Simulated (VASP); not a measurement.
# BaTiO3 (Pm-3m) in VASP: single point with r2SCAN

Aim: the single point of BaTiO3 with r2SCAN.

All numbers are computed with VASP 6.6.1; they aren't measurements. Logs are shortened: lines on timing, memory, paths and dates and some standing lists are left out, and cuts for length are marked.

### Step 1. The cell of the first run

Symmetry: Pm-3m, No. 221, cubic system. The conventional cell has a = 4.020 Å, b = 4.020 Å, c = 4.020 Å, α = 90.00°, β = 90.00°, γ = 90.00°. Ba (site symmetry m-3m) has 12 O at 2.84 Å and 8 Ti at 3.48 Å within 3.7 Å. Ti (site symmetry m-3m) has 6 O at 2.01 Å within 2.7 Å. O (site symmetry 4/mmm) has 2 Ti at 2.01 Å within 2.7 Å.

### Step 2. Single point, r2SCAN

The input, POSCAR:

```
BaTiO3
1.0
    4.0200000000      0.0000000000      0.0000000000
    0.0000000000      4.0200000000      0.0000000000
    0.0000000000      0.0000000000      4.0200000000
Ba Ti O
1 1 3
Direct
    0.0000000000      0.0000000000      0.0000000000
    0.5000000000      0.5000000000      0.5000000000
    0.5000000000      0.5000000000      0.0000000000
    0.5000000000      0.0000000000      0.5000000000
    0.0000000000      0.5000000000      0.5000000000
```

The input, INCAR.step1:

```
SYSTEM = BaTiO3
ALGO = Normal ; EDIFF = 1E-5
ENCUT = 660 ; GGA = PE
GGA_COMPAT = .False. ; ISMEAR = 0
LASPH = .True. ; LCHARG = .False.
LREAL = .False. ; LWAVE = .True.
NBANDS = 28 ; NELM = 120
PREC = Accurate ; SIGMA = 0.05
```

The input, INCAR.step2:

```
SYSTEM = BaTiO3
ALGO = Normal ; EDIFF = 1E-6
ENCUT = 660 ; GGA_COMPAT = .False.
ISIF = 2 ; ISMEAR = 0
ISTART = 1 ; LASPH = .True.
LCHARG = .False. ; LMIXTAU = .True.
LREAL = .False. ; LWAVE = .False.
METAGGA = R2SCAN ; NBANDS = 28
NELM = 120 ; PREC = Accurate
SIGMA = 0.05
```

The input, KPOINTS:

```
k-points
0
Gamma
  4 4 4
  0 0 0
```

Potentials or basis: VASP PAW PBE potentials, release 64 (Ba_sv, Ti_sv, O).

The run is started by

```console
cat potpaw_PBE.64/Ba_sv/POTCAR potpaw_PBE.64/Ti_sv/POTCAR potpaw_PBE.64/O/POTCAR > POTCAR
cp INCAR.step1 INCAR
mpirun -np 1 vasp_std > vasp.out
cp INCAR.step2 INCAR
mpirun -np 1 vasp_std > vasp.out
```

OUTCAR:

```text
SYSTEM = BaTiO3
   EDIFF = 1E-6
   ENCUT = 660
   ISIF = 2
   ISMEAR = 0
   ISTART = 1
   LASPH = .True.
   LREAL = .False.
   METAGGA = R2SCAN
   NELM = 120
   PREC = Accurate

 ion  position               nearest neighbor table
   1  0.000  0.000  0.000-   3 2.84   4 2.84   5 2.84   4 2.84   5 2.84   3 2.84   5 2.84   5 2.84
                             3 2.84   4 2.84   4 2.84   3 2.84   2 3.48   2 3.48   2 3.48   2 3.48
   2  0.500  0.500  0.500-   3 2.01   4 2.01   5 2.01   3 2.01   4 2.01   5 2.01   1 3.48   1 3.48
                             1 3.48   1 3.48   1 3.48   1 3.48   1 3.48   1 3.48
   3  0.500  0.500  0.000-   2 2.01   2 2.01   1 2.84   1 2.84   1 2.84   1 2.84
   4  0.500  0.000  0.500-   2 2.01   2 2.01   1 2.84   1 2.84   1 2.84   1 2.84
   5  0.000  0.500  0.500-   2 2.01   2 2.01   1 2.84   1 2.84   1 2.84   1 2.84

  LATTYP: Found a simple cubic cell.
 ALAT       =     4.0200000000

  Lattice vectors:

 A1 = (   4.0200000000,   0.0000000000,   0.0000000000)
 A2 = (   0.0000000000,   4.0200000000,   0.0000000000)
 A3 = (   0.0000000000,   0.0000000000,   4.0200000000)

Analysis of symmetry for initial positions (statically):
=====================================================================
 Subroutine PRICEL returns:
 Original cell was already a primitive cell.

 Routine SETGRP: Setting up the symmetry group for a
 simple cubic supercell.

 Subroutine GETGRP returns: Found 48 space group operations
 (whereof 48 operations were pure point group operations)
 out of a pool of 48 trial point group operations.

The static configuration has the point symmetry O_h .

Analysis of symmetry for dynamics (positions and initial velocities):
=====================================================================
 Subroutine PRICEL returns:
 Original cell was already a primitive cell.

 Routine SETGRP: Setting up the symmetry group for a
 simple cubic supercell.

 Subroutine GETGRP returns: Found 48 space group operations
 (whereof 48 operations were pure point group operations)
 out of a pool of 48 trial point group operations.

The dynamic configuration has the point symmetry O_h .

 Subroutine INISYM returns: Found 48 space group operations
 (whereof 48 operations are pure point group operations),
 and found     1 'primitive' translations

----------------------------------------------------------------------------------------

                                     Primitive cell

  volume of cell :      64.9648

  direct lattice vectors                    reciprocal lattice vectors
     4.020000000  0.000000000  0.000000000     0.248756219  0.000000000  0.000000000
     0.000000000  4.020000000  0.000000000     0.000000000  0.248756219  0.000000000
     0.000000000  0.000000000  4.020000000     0.000000000  0.000000000  0.248756219

  length of vectors
     4.020000000  4.020000000  4.020000000     0.248756219  0.248756219  0.248756219

  position of ions in fractional coordinates (direct lattice)
     0.000000000  0.000000000  0.000000000
     0.500000000  0.500000000  0.500000000
     0.500000000  0.500000000  0.000000000
     0.500000000  0.000000000  0.500000000
     0.000000000  0.500000000  0.500000000

  ion indices of the primitive-cell ions
   primitive index   ion index
                 1           1
                 2           2
                 3           3
                 4           4
                 5           5

----------------------------------------------------------------------------------------

 KPOINTS: k-points

Automatic generation of k-mesh.
 Grid dimensions read from file:
 generate k-points for:    4    4    4

 Generating k-lattice:

  Cartesian coordinates                     Fractional coordinates (reciprocal lattice)
     0.062189055  0.000000000  0.000000000     0.250000000  0.000000000  0.000000000
     0.000000000  0.062189055  0.000000000     0.000000000  0.250000000  0.000000000
     0.000000000  0.000000000  0.062189055     0.000000000  0.000000000  0.250000000

  Length of vectors
     0.062189055  0.062189055  0.062189055

  Shift w.r.t. Gamma in fractional coordinates (k-lattice)
     0.000000000  0.000000000  0.000000000

 Subroutine IBZKPT returns following result:
 ===========================================

 Found     10 irreducible k-points:

 Following reciprocal coordinates:
            Coordinates               Weight
  0.000000  0.000000  0.000000      1.000000
  0.250000  0.000000  0.000000      6.000000
  0.500000  0.000000  0.000000      3.000000
  0.250000  0.250000  0.000000     12.000000
  0.500000  0.250000  0.000000     12.000000
  0.500000  0.500000  0.000000      3.000000
  0.250000  0.250000  0.250000      8.000000
  0.500000  0.250000  0.250000     12.000000
  0.500000  0.500000  0.250000      6.000000
  0.500000  0.500000  0.500000      1.000000
   k-points           NKPTS =     10   k-points in BZ     NKDIM =     10   number of bands    NBANDS=     28
   number of dos      NEDOS =    301   number of ions     NIONS =      5
   total plane-waves  NPLWV =  46656
   dimension x,y,z NGX =    36 NGY =   36 NGZ =   36
   dimension x,y,z NGXF=    72 NGYF=   72 NGZF=   72
   ions per type =               1   1   3
   NGX,Y,Z   is equivalent  to a cutoff of  14.89, 14.89, 14.89 a.u.
   NGXF,Y,Z  is equivalent  to a cutoff of  29.78, 29.78, 29.78 a.u.
 SYSTEM =  BaTiO3
   PREC   = accura    normal or accurate (medium, high low for compatibility)
   ISTART =      1    job   : 0-new  1-cont  2-samecut
   ICHARG =      0    charge: 1-file 2-atom 10-const
   ISPIN  =      1    spin polarized calculation?
   LNONCOLLINEAR =      F non collinear calculations
   LSORBIT =      F    spin-orbit coupling
   LASPH  =      T    aspherical Exc in radial PAW
   ENCUT  =  660.0 eV  48.51 Ry    6.96 a.u.   8.42  8.42  8.42*2*pi/ulx,y,z
   NELM   =    120;   NELMIN=  2; NELMDL=  0     # of ELM steps
   EDIFF  = 0.1E-05   stopping-criterion for ELM
   LREAL  =      F    real-space projection
   EDIFFG = 0.1E-04   stopping-criterion for IOM
   NSW    =      0    number of steps for IOM
   IBRION =     -1    ionic relax: 0-MD 1-quasi-New 2-CG
   NFREE  =      0    steps in history (QN), initial steepest desc. (CG)
   ISIF   =      2    stress and relaxation
   ISYM   =      2    0-nonsym 1-usesym 2-fastsym
   POTIM  = 0.5000    time-step for ionic-motion
   TEBEG  =    0.0;   TEEND  =   0.0 temperature during run
   PSTRESS=    0.0 pullay stress
   NELECT =      40.0000    total number of electrons
   NUPDOWN=      -1.0000    fix difference up-down
   EMIN   =  10.00;   EMAX   =-10.00  energy-range for DOS
   EFERMI =   0.00;   METHOD = LEGACY
   ISMEAR =     0;   SIGMA  =   0.05  broadening in eV -4-tet -1-fermi 0-gaus
   EFERMI_NEDOS =   21; number of points for ismear=-14 and -15
   IALGO  =     38    algorithm
   IMIX   =      4    mixing-type and parameters
     AMIX     =   0.40;   BMIX     =  1.00
     AMIX_MAG =   1.60;   BMIX_MAG =  1.00
  volume/ion in A,a.u.               =      12.99        87.68
  Fermi-wavevector in a.u.,A,eV,Ry     =   1.392736  2.631889 26.391402  1.939713
  Thomas-Fermi vector in A             =   2.516450
   LORBIT       =      0    0 simple, 1 ext, 2 COOP (PROOUT), +10 PAW based schemes
   METAGGA = R2SCAN    functional components
   LHFCALC =     F    Hartree Fock is set to
   AEXX    =    0.0000 exact exchange contribution
   IVDW    =     0    specifies the selected vdW correction
   LEPSILON=     F    determine dielectric tensor
   LRPA    =     F    only Hartree local field effects (RPA)
 non-spin polarized calculation
 Gauss-broadening in eV      SIGMA  =   0.05
  energy-cutoff  :      660.00
  volume of cell :       64.96
 maximum number of plane-waves:      2522
 NGX is ok and might be reduce to    36
   NGX = 17   NGY = 17   NGZ = 17

 number of electron      39.9999997 magnetization

 Free energy of the ion-electron system (eV)
  ---------------------------------------------------
  ext. energy  EPLUGINS =         0.00000000
  ---------------------------------------------------
  free energy    TOTEN  =       -74.23298625 eV

  energy without entropy =      -74.23298625  energy(sigma->0) =      -74.23298625

 E-fermi :   3.7047     XC(G=0): -11.8436

 val. band max:        3.4328402200   @ k =   0.5000   0.5000   0.5000
 cond. band min:       5.5192708868   @ k =   0.0000   0.0000   0.0000
 fundamental gap:      2.0864306668
 Fermi energy:         3.7046614561

 k-point     1 :       0.0000    0.0000    0.0000
  band No.  band energies     occupation
      1     -55.5336      2.00000
      2     -30.6825      2.00000
      3     -30.6825      2.00000
      4     -30.6825      2.00000
      5     -22.0700      2.00000
      6     -14.3992      2.00000
[... 20 lines left out ...]
     27       9.0171      0.00000
     28      11.5909      0.00000

 k-point     2 :       0.2500    0.0000    0.0000
  band No.  band energies     occupation
      1     -55.5331      2.00000
      2     -30.7096      2.00000
      3     -30.6816      2.00000
      4     -30.6816      2.00000
      5     -22.0106      2.00000
      6     -14.4612      2.00000
[... 20 lines left out ...]
     27      10.1508      0.00000
     28      12.4101      0.00000

 k-point     3 :       0.5000    0.0000    0.0000
  band No.  band energies     occupation
      1     -55.5326      2.00000
      2     -30.7363      2.00000
      3     -30.6807      2.00000
      4     -30.6807      2.00000
      5     -21.9495      2.00000
      6     -14.6036      2.00000
[... 20 lines left out ...]
     27      11.6138      0.00000
     28      12.2610      0.00000

 k-point     4 :       0.2500    0.2500    0.0000
  band No.  band energies     occupation
      1     -55.5326      2.00000
      2     -30.7087      2.00000
      3     -30.7080      2.00000
      4     -30.6807      2.00000
      5     -21.9616      2.00000
      6     -14.3589      2.00000
[... 20 lines left out ...]
     27      11.2395      0.00000
     28      12.6713      0.00000

 k-point     5 :       0.5000    0.2500    0.0000
  band No.  band energies     occupation
      1     -55.5321      2.00000
      2     -30.7348      2.00000
      3     -30.7071      2.00000
      4     -30.6798      2.00000
      5     -21.9114      2.00000
      6     -14.3583      2.00000
[... 20 lines left out ...]
     27      12.6413      0.00000
     28      12.7536      0.00000

 k-point     6 :       0.5000    0.5000    0.0000
  band No.  band energies     occupation
      1     -55.5316      2.00000
      2     -30.7334      2.00000
      3     -30.7334      2.00000
      4     -30.6789      2.00000
      5     -21.8726      2.00000
      6     -14.0731      2.00000
[... 20 lines left out ...]
     27      12.1848      0.00000
     28      13.9202      0.00000

 k-point     7 :       0.2500    0.2500    0.2500
  band No.  band energies     occupation
      1     -55.5321      2.00000
      2     -30.7078      2.00000
      3     -30.7070      2.00000
      4     -30.7070      2.00000
      5     -21.9195      2.00000
      6     -14.1890      2.00000
[... 20 lines left out ...]
     27      11.4412      0.00000
     28      12.2385      0.00000

 k-point     8 :       0.5000    0.2500    0.2500
  band No.  band energies     occupation
      1     -55.5316      2.00000
      2     -30.7335      2.00000
      3     -30.7063      2.00000
      4     -30.7059      2.00000
      5     -21.8765      2.00000
      6     -14.1071      2.00000
[... 20 lines left out ...]
     27      12.2916      0.00000
     28      12.3306      0.00000

 k-point     9 :       0.5000    0.5000    0.2500
  band No.  band energies     occupation
      1     -55.5311      2.00000
      2     -30.7322      2.00000
      3     -30.7322      2.00000
      4     -30.7051      2.00000
      5     -21.8409      2.00000
      6     -13.8132      2.00000
[... 20 lines left out ...]
     27      12.1114      0.00000
     28      12.1114      0.00000

 k-point    10 :       0.5000    0.5000    0.5000
  band No.  band energies     occupation
      1     -55.5306      2.00000
      2     -30.7311      2.00000
      3     -30.7311      2.00000
      4     -30.7311      2.00000
      5     -21.8088      2.00000
      6     -13.5349      2.00000
[... 20 lines left out ...]
     27      11.3668      0.00000
     28      11.3668      0.00000

------------------------ aborting loop because EDIFF is reached ----------------------------------------

  FORCE on cell =-STRESS in cart. coord.  units (eV):
  Direction    XX          YY          ZZ          XY          YZ          ZX
  --------------------------------------------------------------------------------------
  -------------------------------------------------------------------------------------
  Total       -0.6763362     -0.6763362     -0.6763362     -0.0000000     -0.0000000     -0.0000000
  in kB      -16.6799630    -16.6799630    -16.6799630     -0.0000000     -0.0000000     -0.0000000
  external PRESSURE =     -16.6799630 kB  Pullay stress =       0.0000000 kB

 VOLUME and BASIS-vectors are now :
 -----------------------------------------------------------------------------
  energy-cutoff  :      660.00
  volume of cell :       64.96
      direct lattice vectors                 reciprocal lattice vectors
     4.020000000  0.000000000  0.000000000     0.248756219  0.000000000  0.000000000
     0.000000000  4.020000000  0.000000000     0.000000000  0.248756219  0.000000000
     0.000000000  0.000000000  4.020000000     0.000000000  0.000000000  0.248756219

 POSITION                                       TOTAL-FORCE (eV/Angst)
 -----------------------------------------------------------------------------------
      0.00000      0.00000      0.00000         0.000000      0.000000      0.000000
      2.01000      2.01000      2.01000         0.000000      0.000000      0.000000
      2.01000      2.01000      0.00000         0.000000      0.000000      0.000000
      2.01000      0.00000      2.01000         0.000000      0.000000      0.000000
      0.00000      2.01000      2.01000         0.000000      0.000000      0.000000
 -----------------------------------------------------------------------------------
    total drift:                                0.000000      0.000000      0.000000

  FREE ENERGIE OF THE ION-ELECTRON SYSTEM (eV)
  ---------------------------------------------------
  free  energy   TOTEN  =       -74.2329862548 eV

  energy  without entropy=      -74.2329862548  energy(sigma->0) =      -74.23298625
```

Wall time 81 s (1 thread of Intel Xeon 8481C, shared host); peak memory 0.22 GiB.

Results:

- Free energy: -74.2330 eV
- Pressure: -1.7 GPa
- Band gap on the k mesh: 2.09 eV (least direct gap 2.26 eV)

Caveat: the PAW data sets were made with another functional, which shifts forces and pressure a little; spin-orbit coupling is left out, which moves the levels of the heavy elements. A k mesh can miss the band edges.
